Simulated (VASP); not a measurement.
Write the native input for VASP 6.6.1 that does the following.

* Task: single point
* Functional: PBEsol
* Potentials or basis: VASP PAW PBE potentials, release 64 (Rb_sv, Na_pv, I)
* Cutoff: 520 eV
* k mesh: 4 × 4 × 2
* Occupations: fermi-dirac, width 0.05 eV
* Spin: no spin polarisation
* Dipole correction: no
* Further INCAR settings: ALGO = Normal; EDIFF = 1e-06; NBANDS = 56

The structure of RbNa2I3 lies in POSCAR:

```
RbNa2I3
1.0
    3.9367227584     -7.3839357724     -0.0012436939
    3.9225421120      7.3918961715      0.0068426000
   -0.0066299146     -0.0048267116      8.4638597565
Rb Na I
2 4 6
Direct
    0.1770594732      0.1699158619      0.1729729028
   -0.1492123024     -0.1563555403      0.6729338067
    0.5193314631     -0.1104750149      0.1882893767
   -0.1033975978      0.5121623436      0.1883128721
    0.5084984308      0.1240205540      0.6883448442
    0.1312273569      0.5013800785      0.6882991509
    0.8111273625      0.1783009454     -0.0608797758
    0.1853890262      0.8039258409     -0.0608755024
    0.6153859183      0.6082821882      0.2966838897
    0.8423868170      0.2096133383      0.4391307380
    0.2167474454      0.8352511382      0.4391145331
    0.4124638500      0.4052999026      0.7967073906
```

One way to write it, as run:

INCAR

```
  ALGO = Normal
  EDIFF = 1E-6
  ENCUT = 520
  GGA = PS
  ISIF = 2
  ISMEAR = -1
  LASPH = True
  LCHARG = False
  LREAL = False
  LWAVE = False
  NBANDS = 56
  NELM = 100
  PREC = Accurate
  SIGMA = 0.05
```

KPOINTS

```
k-points
0
Gamma
  4 4 2
```

Potentials or basis: VASP PAW PBE potentials, release 64 (Rb_sv, Na_pv, I).

Command:

```bash
$ cat potpaw_PBE.64/Rb_sv/POTCAR potpaw_PBE.64/Na_pv/POTCAR potpaw_PBE.64/I/POTCAR > POTCAR
$ mpirun -np 1 vasp_std > vasp.out
```

Results of the run:

| Item | Value |
| --- | --- |
| Pressure | 0.0 GPa |
| Band gap on the k mesh | 3.21 eV |

Caveat: the PAW data sets were made with another functional, which shifts forces and pressure a little; spin-orbit coupling is left out, which moves the levels of the heavy elements.

Run time: 16 min on 1 thread of Intel Xeon 8481C, with other jobs on the host, peak memory 0.82 GiB.
